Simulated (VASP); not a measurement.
A run of VASP 6.6.1 is set up as follows.

The input INCAR:

```
PREC = Accurate ; ENCUT = 520
EDIFF = 1E-7 ; ISMEAR = -1
SIGMA = 0.02 ; LREAL = False
LASPH = True ; NELM = 100
ALGO = Normal ; ISIF = 2
LWAVE = False ; LCHARG = False
GGA = PE ; NBANDS = 59
```

The input KPOINTS:

```
regular mesh
0
Gamma
  8 4 4
```

The input POSCAR:

```
HfTi3O8
1.0
    3.7267135712      0.0000000000      0.0000000000
    0.0000000000      6.2713372605      0.0000000000
    0.0000000000      0.0000000000      5.6843371603
Ti Hf O
3 1 8
Direct
    0.5000000000      0.2512768650      0.5473958242
    0.5000000000      0.7487231350      0.5473958242
    0.0000000000      0.5000000000     -0.0587859423
    0.0000000000      0.0000000000     -0.0350570408
    0.5000000000      0.0000000000      0.3685138920
    0.0000000000      0.2739434695      0.1338120332
    0.0000000000      0.2475364253      0.6609237009
    0.5000000000      0.0000000000      0.8252203568
    0.5000000000      0.5000000000      0.3863320106
    0.0000000000      0.7260565305      0.1338120332
    0.0000000000      0.7524635747      0.6609237009
    0.5000000000      0.5000000000      0.8295136072
```

Potentials or basis: VASP PAW PBE potentials, release 64 (Ti_sv, Hf_pv, O).

Launch:

```sh
$ cat potpaw_PBE.64/Ti_sv/POTCAR potpaw_PBE.64/Hf_pv/POTCAR potpaw_PBE.64/O/POTCAR > POTCAR
$ mpirun -np 1 vasp_std > vasp.out
```

Task: Estimate the band gap on the k mesh.

Result: 2.88 eV (least direct gap 2.99 eV).

Task: Predict the largest force.

Result: 0.303 eV/Å.

Forces in eV/Å, atoms in the order of the input:
```
Ti   0.000 -0.067  0.092
Ti   0.000  0.067  0.092
Ti   0.000  0.000 -0.200
Hf   0.000  0.000 -0.144
O    0.000  0.000 -0.240
O    0.000 -0.159  0.241
O    0.000 -0.068  0.027
O    0.000  0.000  0.125
O    0.000  0.000 -0.303
O    0.000  0.159  0.241
O    0.000  0.068  0.027
O    0.000  0.000  0.041
```

Caveat: spin-orbit coupling is left out, which moves the levels of the heavy elements. A k mesh can miss the band edges.

Run time: the PBE single point behind this (12 atoms in its input) took 7.1 min of wall time on one MPI rank of Intel Xeon Platinum 8259CL (Skylake/Cascade Lake). The host was shared, so the time is rough.
